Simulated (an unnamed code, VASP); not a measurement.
# One calculation of CaB6, two programs

```
Ca B
1.0
     4.16821    0.00000    0.00000
     0.00000    4.16821    0.00000
     0.00000    0.00000    4.16821
Ca B
1 6
Cartesian
  2.0841 2.0841 2.0841
  0.0000 0.0000 1.2437
  0.0000 0.0000 2.9245
  1.2437 0.0000 0.0000
  2.9245 0.0000 0.0000
  0.0000 1.2437 0.0000
  0.0000 2.9245 0.0000
```

Alike in both runs: task relaxation of the atoms; functional PBEsol; k mesh 10 × 10 × 10; occupations gaussian, width 0.1 eV; no spin polarisation.

|  | VASP | unnamed code |
| --- | --- | --- |
| version | VASP 6.6.1 | unnamed code |
| potentials or method | VASP PAW PBE potentials, release 64 (Ca_sv, B) | scalar-relativistic, plane waves, PAW |
| plane-wave cutoff (eV) | 520 | 420 |
| valence electrons in the cell | 28 | 28 |

VASP gave:

```
gap on the k mesh at the Fermi level, each at its own relaxed structure (eV) : 0.03
```

Estimate the unnamed code's values.

gap on the k mesh at the Fermi level, each at its own relaxed structure (eV): 0.04.

VASP's potentials were made for PBE, not for PBEsol. The unnamed code's warnings: stress scf threshold loose.

Time and hardware:

- unnamed code: 8.1 s of wall time on 2 threads of an AMD EPYC 7R43 (Zen 3), started by `dft run input.yaml --threads 2 --pin off --max-ram 5120MiB --backend cpu --events-out ev --progress --plain --runs-dir out`.

Each time is that of a single run on a shared host, so it is rough. The unnamed code's time covers its whole relaxation, of 4 steps. The unnamed code was a development build. These times show the scale of the cost.
